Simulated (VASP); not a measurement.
# Ni (C2/c) in VASP: notebook

Ni is run at these levels: PBE; tasks: single point.

Everything below comes from runs of VASP 6.6.1. Logs are shortened: lines on timing, memory, paths and dates and some standing lists are left out, and cuts for length are marked.

### 1 The cell of the first run

The typed cell holds 2 atoms: a = 4.161 Å, b = 4.161 Å, c = 2.384 Å, α = 97.88°, β = 97.88°, γ = 147.44°.

### 2 Single point, PBE (9.69 Å³/atom)

Contents of INCAR:

```
PREC = Accurate
ENCUT = 520
EDIFF = 1E-6
ISMEAR = -1
SIGMA = 0.1
LREAL = False
LASPH = True
NELM = 60
ALGO = Normal
ISIF = 2
LWAVE = False
LCHARG = False
GGA = PE
NBANDS = 17
```

Contents of KPOINTS:

```
Automatic mesh
0
Gamma
  17 17 16
```

Contents of POSCAR:

```
Ni
1.0
   -2.8238407087      2.8241770214      1.1663153764
    2.8241770214     -2.8238407087      1.1663153764
    1.4702646435      1.4702646435     -1.1656994190
Ni
2
Direct
    0.0000238181      0.9999761819      0.0000000000
    0.7499761819      0.2500238181      0.5000000000
```

Potentials or basis: VASP PAW PBE potentials, release 64 (Ni).

Run with:

```sh
$ cat potpaw_PBE.64/Ni/POTCAR > POTCAR
$ mpirun -np 1 vasp_std > vasp.out
```

OUTCAR:

```text
PREC = Accurate
   ENCUT = 520
   EDIFF = 1E-6
   ISMEAR = -1
   LREAL = False
   LASPH = True
   NELM = 60
   ISIF = 2
   GGA = PE

 ion  position               nearest neighbor table
   1  0.000  1.000  0.000-   2 2.33   2 2.33   2 2.33   2 2.33   2 2.85   2 2.85   2 2.85   2 2.85

   2  0.750  0.250  0.500-   1 2.33   1 2.33   1 2.33   1 2.33   1 2.85   1 2.85   1 2.85   1 2.85

  LATTYP: Found a base centered monoclinic cell.
 ALAT       =     2.3326308013
 B/A-ratio  =     3.4242466789
 C/A-ratio  =     1.0219100889
 COS(beta)  =    -0.4888435611

  Lattice vectors:

 A1 = (  -2.8238407087,   2.8241770214,   1.1663153764)
 A2 = (   2.8241770214,  -2.8238407087,   1.1663153764)
 A3 = (   1.4702646435,   1.4702646435,  -1.1656994190)

Analysis of symmetry for initial positions (statically):
=====================================================================
 Subroutine PRICEL returns:
 Original cell was already a primitive cell.

 Routine SETGRP: Setting up the symmetry group for a
 base centered monoclinic supercell.

 Subroutine GETGRP returns: Found  4 space group operations
 (whereof  2 operations were pure point group operations)
 out of a pool of  4 trial point group operations.

The static configuration has the point symmetry C_2 .
 The point group associated with its full space group is C_2h.

Analysis of symmetry for dynamics (positions and initial velocities):
=====================================================================
 Subroutine PRICEL returns:
 Original cell was already a primitive cell.

 Routine SETGRP: Setting up the symmetry group for a
 base centered monoclinic supercell.

 Subroutine GETGRP returns: Found  4 space group operations
 (whereof  2 operations were pure point group operations)
 out of a pool of  4 trial point group operations.

The dynamic configuration has the point symmetry C_2 .
 The point group associated with its full space group is C_2h.

 Subroutine INISYM returns: Found  4 space group operations
 (whereof  2 operations are pure point group operations),
 and found     1 'primitive' translations

----------------------------------------------------------------------------------------

                                     Primitive cell

  volume of cell :      19.3726

  direct lattice vectors                    reciprocal lattice vectors
    -2.823840709  2.824177021  1.166315376     0.081401556  0.258454824  0.428651513
     2.824177021 -2.823840709  1.166315376     0.258454824  0.081401556  0.428651513
     1.470264643  1.470264643 -1.165699419     0.340035961  0.340035961 -0.000098051

  length of vectors
     4.160570124  4.160570124  2.383738949     0.507116584  0.507116584  0.480883478

  position of ions in fractional coordinates (direct lattice)
     0.000023818  0.999976182  0.000000000
     0.749976182  0.250023818  0.500000000

  ion indices of the primitive-cell ions
   primitive index   ion index
                 1           1
                 2           2

----------------------------------------------------------------------------------------

 KPOINTS: Automatic mesh

Automatic generation of k-mesh.
 Grid dimensions read from file:
 generate k-points for:   17   17   16

 Generating k-lattice:

  Cartesian coordinates                     Fractional coordinates (reciprocal lattice)
     0.004788327  0.015203225  0.025214795     0.058823529 -0.000000000 -0.000000000
     0.015203225  0.004788327  0.025214795    -0.000000000  0.058823529 -0.000000000
     0.021252248  0.021252248 -0.000006128     0.000000000  0.000000000  0.062500000

  Length of vectors
     0.029830387  0.029830387  0.030055217

  Shift w.r.t. Gamma in fractional coordinates (k-lattice)
     0.000000000  0.000000000  0.000000000

 Subroutine IBZKPT returns following result:
 ===========================================

 Found   1233 irreducible k-points:

 Following reciprocal coordinates:
            Coordinates               Weight
  0.000000  0.000000  0.000000      1.000000
  0.058824 -0.000000  0.000000      4.000000
  0.117647 -0.000000  0.000000      4.000000
  0.176471 -0.000000  0.000000      4.000000
  0.235294 -0.000000  0.000000      4.000000
  0.294118  0.000000  0.000000      4.000000
[... 16 lines left out ...]
 -0.176471  0.058824 -0.000000      4.000000
 -0.117647  0.058824 -0.000000      4.000000
 [... further k-points ...]
   k-points           NKPTS =   1233   k-points in BZ     NKDIM =   1233   number of bands    NBANDS=     17
   number of dos      NEDOS =    301   number of ions     NIONS =      2
   total plane-waves  NPLWV =  18432
   dimension x,y,z NGX =    32 NGY =   32 NGZ =   18
   dimension x,y,z NGXF=    64 NGYF=   64 NGZF=   36
   ions per type =               2
   NGX,Y,Z   is equivalent  to a cutoff of  12.79, 12.79, 12.55 a.u.
   NGXF,Y,Z  is equivalent  to a cutoff of  25.57, 25.57, 25.11 a.u.
 SYSTEM =  unknown system
   PREC   = accura    normal or accurate (medium, high low for compatibility)
   ISTART =      0    job   : 0-new  1-cont  2-samecut
   ICHARG =      2    charge: 1-file 2-atom 10-const
   ISPIN  =      1    spin polarized calculation?
   LNONCOLLINEAR =      F non collinear calculations
   LSORBIT =      F    spin-orbit coupling
   LASPH  =      T    aspherical Exc in radial PAW
   ENCUT  =  520.0 eV  38.22 Ry    6.18 a.u.   7.74  7.74  4.43*2*pi/ulx,y,z
   NELM   =     60;   NELMIN=  2; NELMDL= -5     # of ELM steps
   EDIFF  = 0.1E-05   stopping-criterion for ELM
   LREAL  =      F    real-space projection
   EDIFFG = 0.1E-04   stopping-criterion for IOM
   NSW    =      0    number of steps for IOM
   IBRION =     -1    ionic relax: 0-MD 1-quasi-New 2-CG
   NFREE  =      0    steps in history (QN), initial steepest desc. (CG)
   ISIF   =      2    stress and relaxation
   ISYM   =      2    0-nonsym 1-usesym 2-fastsym
   POTIM  = 0.5000    time-step for ionic-motion
   TEBEG  =    0.0;   TEEND  =   0.0 temperature during run
   PSTRESS=    0.0 pullay stress
   NELECT =      20.0000    total number of electrons
   NUPDOWN=      -1.0000    fix difference up-down
   EMIN   =  10.00;   EMAX   =-10.00  energy-range for DOS
   EFERMI =   0.00;   METHOD = LEGACY
   ISMEAR =    -1;   SIGMA  =   0.10  broadening in eV -4-tet -1-fermi 0-gaus
   EFERMI_NEDOS =   21; number of points for ismear=-14 and -15
   IALGO  =     38    algorithm
   IMIX   =      4    mixing-type and parameters
     AMIX     =   0.40;   BMIX     =  1.00
     AMIX_MAG =   1.60;   BMIX_MAG =  1.00
  volume/ion in A,a.u.               =       9.69        65.37
  Fermi-wavevector in a.u.,A,eV,Ry     =   1.654585  3.126712 37.248012  2.737652
  Thomas-Fermi vector in A             =   2.742827
   LORBIT       =      0    0 simple, 1 ext, 2 COOP (PROOUT), +10 PAW based schemes
   GGA     = PE    functional components
   LHFCALC =     F    Hartree Fock is set to
   AEXX    =    0.0000 exact exchange contribution
   IVDW    =     0    specifies the selected vdW correction
   LEPSILON=     F    determine dielectric tensor
   LRPA    =     F    only Hartree local field effects (RPA)
 non-spin polarized calculation
  energy-cutoff  :      520.00
  volume of cell :       19.37
 maximum number of plane-waves:       545
   NGX = 15   NGY = 15   NGZ =  9

 number of electron      19.9999990 magnetization

 Free energy of the ion-electron system (eV)
  ---------------------------------------------------
  ext. energy  EPLUGINS =         0.00000000
  ---------------------------------------------------
  free energy    TOTEN  =       -10.53681057 eV

  energy without entropy =      -10.38359904  energy(sigma->0) =      -10.46020480

 E-fermi :  10.9893     XC(G=0): -13.9462

 val. band max:       10.9888127205   @ k =  -0.1176  -0.2941   0.0625
 cond. band min:      10.9905058469   @ k =   0.2941   0.1176   0.1250
 fundamental gap:      0.0016931264
 Fermi energy:        10.9893024222

 k-point     1 :       0.0000    0.0000    0.0000
  band No.  band energies     occupation
      1       1.2787      2.00000
      2       5.8592      2.00000
      3       8.2798      2.00000
      4       8.6532      2.00000
      5       9.1341      2.00000
      6       9.1492      2.00000
[... 9 lines left out ...]
     16      37.5288      0.00000
     17      39.7841      0.00000

 k-point     2 :       0.0588   -0.0000    0.0000
  band No.  band energies     occupation
      1       1.4240      2.00000
      2       5.9470      2.00000
      3       8.3112      2.00000
      4       8.6891      2.00000
      5       9.0905      2.00000
      6       9.1176      2.00000
[... 9 lines left out ...]
     16      36.6737      0.00000
     17      38.2078      0.00000

 k-point     3 :       0.1176   -0.0000    0.0000
  band No.  band energies     occupation
      1       1.8523      2.00000
      2       6.1909      2.00000
      3       8.3402      2.00000
      4       8.7097      2.00000
      5       8.7363      2.00000
      6       8.9676      2.00000
[... 9 lines left out ...]
     16      35.1822      0.00000
     17      37.0488      0.00000

 k-point     4 :       0.1765   -0.0000    0.0000
  band No.  band energies     occupation
      1       2.5386      2.00000
      2       6.5216      2.00000
      3       7.9448      2.00000
      4       8.4584      2.00000
      5       8.6960      2.00000
      6       8.8488      2.00000
[... 9 lines left out ...]
     16      33.4208      0.00000
     17      35.9235      0.00000
[... 343 lines left out ...]
      1       2.6691      2.00000
      2       6.4411      2.00000
      3       7.9075      2.00000
      4       8.3477      2.00000
      5       8.6681      2.00000
      6       8.9017      2.00000
[... 9 lines left out ...]
     16      33.5215      0.00000
     17      35.6087      0.00000

 k-point    23 :      -0.1765    0.0588   -0.0000
  band No.  band energies     occupation
      1       1.9552      2.00000
      2       6.1282      2.00000
      3       8.2862      2.00000
      4       8.6171      2.00000
      5       8.7387      2.00000
      6       8.9477      2.00000
[... 9 lines left out ...]
     16      35.2539      0.00000
     17      36.2846      0.00000

 k-point    24 :      -0.1176    0.0588   -0.0000
  band No.  band energies     occupation
      1       1.4943      2.00000
      2       5.9038      2.00000
      3       8.2816      2.00000
      4       8.6860      2.00000
      5       9.0894      2.00000
      6       9.1429      2.00000
[... 9 lines left out ...]
     16      36.2653      0.00000
     17      37.9094      0.00000

 [... further k-points ...]

------------------------ aborting loop because EDIFF is reached ----------------------------------------

  FORCE on cell =-STRESS in cart. coord.  units (eV):
  Direction    XX          YY          ZZ          XY          YZ          ZX
  --------------------------------------------------------------------------------------
  -------------------------------------------------------------------------------------
  Total        4.1107230      4.1107230      3.9778118      0.0714328     -0.0032468     -0.0032469
  in kB      339.9707834    339.9707834    328.9785740      5.9077356     -0.2685252     -0.2685290
  external PRESSURE =     336.3067136 kB  Pullay stress =       0.0000000 kB

 VOLUME and BASIS-vectors are now :
 -----------------------------------------------------------------------------
  energy-cutoff  :      520.00
  volume of cell :       19.37
      direct lattice vectors                 reciprocal lattice vectors
    -2.823840709  2.824177021  1.166315376     0.081401556  0.258454824  0.428651513
     2.824177021 -2.823840709  1.166315376     0.258454824  0.081401556  0.428651513
     1.470264643  1.470264643 -1.165699419     0.340035961  0.340035961 -0.000098051

 POSITION                                       TOTAL-FORCE (eV/Angst)
 -----------------------------------------------------------------------------------
      2.82404     -2.82371      1.16632         0.002479     -0.002479      0.000000
     -0.67657      2.14717      0.58347        -0.002479      0.002479     -0.000000
 -----------------------------------------------------------------------------------
    total drift:                                0.000000      0.000000     -0.000000

  FREE ENERGIE OF THE ION-ELECTRON SYSTEM (eV)
  ---------------------------------------------------
  free  energy   TOTEN  =       -10.5368105714 eV

  energy  without entropy=      -10.3835990364  energy(sigma->0) =      -10.46020480
```

It took 2.1 min on 1 thread of Intel Xeon 6975P-C (Granite Rapids), shared host; peak memory 0.44 GiB.

What came out:

* Free energy: -10.5368 eV
* Pressure: 33.6 GPa
* Largest force: 0.004 eV/Å
* Band gap on the k mesh: zero (bands 10 and 11 overlap by 0.89 eV)

Forces on the atoms (eV/Å):
```
Ni   0.002 -0.002  0.000
Ni  -0.002  0.002  0.000
```

Caveat: the cell stands under pressure; the run has no spin polarisation.

### 3 Single point, PBE

This run uses another cell than the first one, of 11.01 Å³/atom.

Contents of INCAR:

```
SYSTEM = Ni
PREC = Accurate
ENCUT = 520
EDIFF = 1E-6
ISMEAR = -1
SIGMA = 0.1
LREAL = .False.
LASPH = .True.
NELM = 80
ALGO = Normal
ISIF = 2
LWAVE = .False.
LCHARG = .False.
GGA = PE
ISYM = 0
NBANDS = 17
```

Contents of KPOINTS:

```
Automatic mesh
0
Gamma
  15 15 10
  0 0 0
```

Contents of POSCAR:

```
Ni
1.0
   -2.9467681740      2.9471191272      1.2170874305
    2.9471191272     -2.9467681740      1.2170874305
    1.5342682205      1.5342682205     -1.2164446592
Ni
2
Direct
    0.0000238181      0.9999761819      0.0000000000
    0.7499761819      0.2500238181      0.5000000000
```

Potentials or basis: VASP PAW PBE potentials, release 64 (Ni).

Run with:

```sh
$ cat potpaw_PBE.64/Ni/POTCAR > POTCAR
$ mpirun -np 1 vasp_std > vasp.out
```

OUTCAR:

```text
SYSTEM = Ni
   PREC = Accurate
   ENCUT = 520
   EDIFF = 1E-6
   ISMEAR = -1
   LREAL = .False.
   LASPH = .True.
   NELM = 80
   ISIF = 2
   GGA = PE
   ISYM = 0

 ion  position               nearest neighbor table
   1  0.000  1.000  0.000-   2 2.43   2 2.43   2 2.43   2 2.43   2 2.97   2 2.97   2 2.98   2 2.98

   2  0.750  0.250  0.500-   1 2.43   1 2.43   1 2.43   1 2.43   1 2.97   1 2.97   1 2.98   1 2.98

IMPORTANT INFORMATION: All symmetrisations will be switched off!
NOSYMM: (Re-)initialisation of all symmetry stuff for point group C_1.

[... 634 lines left out ...]
  --------------------------------------------------------------------------------------
  -------------------------------------------------------------------------------------
  Total        0.0041988      0.0041991     -0.0018921      0.0101500      0.0007460      0.0007466
  in kB        0.3055842      0.3056073     -0.1377081      0.7387068      0.0542964      0.0543360
  external PRESSURE =       0.1578278 kB  Pullay stress =       0.0000000 kB

 VOLUME and BASIS-vectors are now :
 -----------------------------------------------------------------------------
  energy-cutoff  :      520.00
  volume of cell :       22.01
      direct lattice vectors                 reciprocal lattice vectors
    -2.946768174  2.947119127  1.217087430     0.078005806  0.247673116  0.410769874
     2.947119127 -2.946768174  1.217087430     0.247673116  0.078005806  0.410769874
     1.534268221  1.534268221 -1.216444659     0.325851011  0.325851011 -0.000093961

 POSITION                                       TOTAL-FORCE (eV/Angst)
 -----------------------------------------------------------------------------------
      2.94698     -2.94663      1.21709         0.000035     -0.000035      0.000000
     -0.70602      2.24064      0.60887        -0.000035      0.000035     -0.000000
 -----------------------------------------------------------------------------------
    total drift:                                0.000003     -0.000003      0.000000

  FREE ENERGIE OF THE ION-ELECTRON SYSTEM (eV)
  ---------------------------------------------------
  free  energy   TOTEN  =       -10.7802778738 eV

  energy  without entropy=      -10.6115471574  energy(sigma->0) =      -10.69591252
```

OSZICAR:

```text
N       E                     dE             d eps       ncg     rms          rms(c)
DAV:   1     0.886794506112E+02    0.88679E+02   -0.93357E+03 40420   0.167E+03
DAV:   2    -0.959393346648E+01   -0.98273E+02   -0.92376E+02 38459   0.253E+02
DAV:   3    -0.127590733896E+02   -0.31651E+01   -0.30844E+01 43071   0.604E+01
DAV:   4    -0.127992682865E+02   -0.40195E-01   -0.40175E-01 47856   0.576E+00
DAV:   5    -0.128001707837E+02   -0.90250E-03   -0.90245E-03 43447   0.785E-01    0.135E+01
DAV:   6    -0.114746209573E+02    0.13255E+01   -0.10830E+01 39984   0.698E+01    0.836E+00
DAV:   7    -0.108144745913E+02    0.66015E+00   -0.23425E+00 40076   0.293E+01    0.239E+00
DAV:   8    -0.107839867318E+02    0.30488E-01   -0.16110E-02 58506   0.204E+00    0.720E-01
DAV:   9    -0.107833354779E+02    0.65125E-03   -0.10032E-02 57630   0.168E+00    0.705E-01
DAV:  10    -0.107802580041E+02    0.30775E-02   -0.53540E-03 57836   0.128E+00    0.625E-02
DAV:  11    -0.107802761568E+02   -0.18153E-04   -0.12606E-04 40149   0.113E-01    0.376E-02
DAV:  12    -0.107802781785E+02   -0.20217E-05   -0.55315E-06 44954   0.300E-02    0.363E-03
DAV:  13    -0.107802778738E+02    0.30471E-06   -0.25168E-07 20555   0.878E-03
   1 F= -.10780278E+02 E0= -.10695913E+02  d E =-.168731E+00
```

It took 2.4 min on 1 thread of Intel Xeon 6975P-C (Granite Rapids), shared host; peak memory 0.45 GiB.

What came out:

```yaml
Free_energy: -10.7803 eV
Pressure: 0.0 GPa
Band_gap_on_the_k_mesh: zero (bands 10 and 11 overlap by 0.71 eV)
```

Stress tensor (GPa, compression positive):
```
 0.03  0.07  0.01
 0.07  0.03  0.01
 0.01  0.01 -0.01
```

Levels at points of the mesh, in eV from the Fermi level:
| k point | band 7 | band 8 | band 9 | band 10 | band 11 | band 12 | band 13 | band 14 |
| --- | --- | --- | --- | --- | --- | --- | --- | --- |
| (0.00, 0.00, 0.00) | -1.47 | -1.30 | -0.56 | -0.52 | -0.45 | -0.02 | 5.54 | 22.20 |
| (0.00, 0.00, 0.50) | -0.54 | -0.54 | 0.05 | 0.05 | 2.33 | 2.33 | 10.74 | 10.74 |

Caveat: the run has no spin polarisation.

### 4 Single point, PBE (10.13 Å³/atom)

This run uses another cell than the first one, of 10.13 Å³/atom.

Contents of INCAR:

```
  ALGO = Normal
  EDIFF = 1E-6
  ENCUT = 520
  GGA = PE
  ISIF = 2
  ISMEAR = -1
  LASPH = T
  LCHARG = T
  LELF = T
  LREAL = F
  LVHAR = T
  LWAVE = F
  NBANDS = 17
  NELM = 100
  PREC = Accurate
  SIGMA = 0.1
```

Contents of KPOINTS:

```
k-points
0
Gamma
  17 17 16
```

Contents of POSCAR:

```
Ni
1.0
   -2.8659937995      2.8663351326      1.1837256354
    2.8663351326     -2.8659937995      1.1837256354
    1.4922121277      1.4922121277     -1.1831004832
Ni
2
Direct
    0.0000238181      0.9999761819      0.0000000000
    0.7499761819      0.2500238181      0.5000000000
```

Run with:

```sh
$ cat potpaw_PBE.64/Ni/POTCAR > POTCAR
$ mpirun -np 1 vasp_std > vasp.out
```

Wall time 2.1 min (1 thread of Intel Xeon 6975P-C (Granite Rapids), shared host); peak memory 0.44 GiB.

Results (log left out):

```
Free energy            : -10.6808 eV
Pressure               : 19.7 GPa
Band gap on the k mesh : zero (bands 10 and 11 overlap by 0.83 eV)
```

Forces on the atoms (eV/Å):
```
Ni   0.002 -0.002  0.000
Ni  -0.002  0.002  0.000
```

Stress tensor (GPa, compression positive):
```
19.91  0.40 -0.03
 0.40 19.91 -0.03
-0.03 -0.03 19.30
```

Levels at points of the mesh, in eV from the Fermi level:
```csv
k point,band 8,band 9,band 10,band 11,band 12,band 13
"(0.00, 0.00, 0.00)",-1.45,-0.63,-0.62,-0.59,-0.01,6.13
"(0.00, 0.00, 0.50)",-0.60,0.07,0.07,2.53,2.53,11.35
```

Caveat: the cell stands under pressure; the run has no spin polarisation.

### 5 Summary

| cell | k mesh | gap on the mesh (eV) | pressure (GPa) |
| --- | --- | --- | --- |
| a = 4.161, b = 4.161, c = 2.384 Å, angles 97.9, 97.9, 147.4°, 2 atoms | 17 × 17 × 16 | none | 33.6 |
| a = 4.342, b = 4.342, c = 2.488 Å, angles 97.9, 97.9, 147.4°, 2 atoms | 15 × 15 × 10 | none | 0.0 |
| a = 4.223, b = 4.223, c = 2.419 Å, angles 97.9, 97.9, 147.4°, 2 atoms | 17 × 17 × 16 | none | 19.7 |

Alike in all rows: task single point; level PBE; potentials or basis VASP PAW PBE potentials, release 64 (Ni); no spin polarisation; cutoff (eV) 520; smearing fermi-dirac 0.1 eV.

Caveats: the run has no spin polarisation; the cell stands under pressure (at least some runs).

Absolute energies hang on the potentials; compare differences alone.
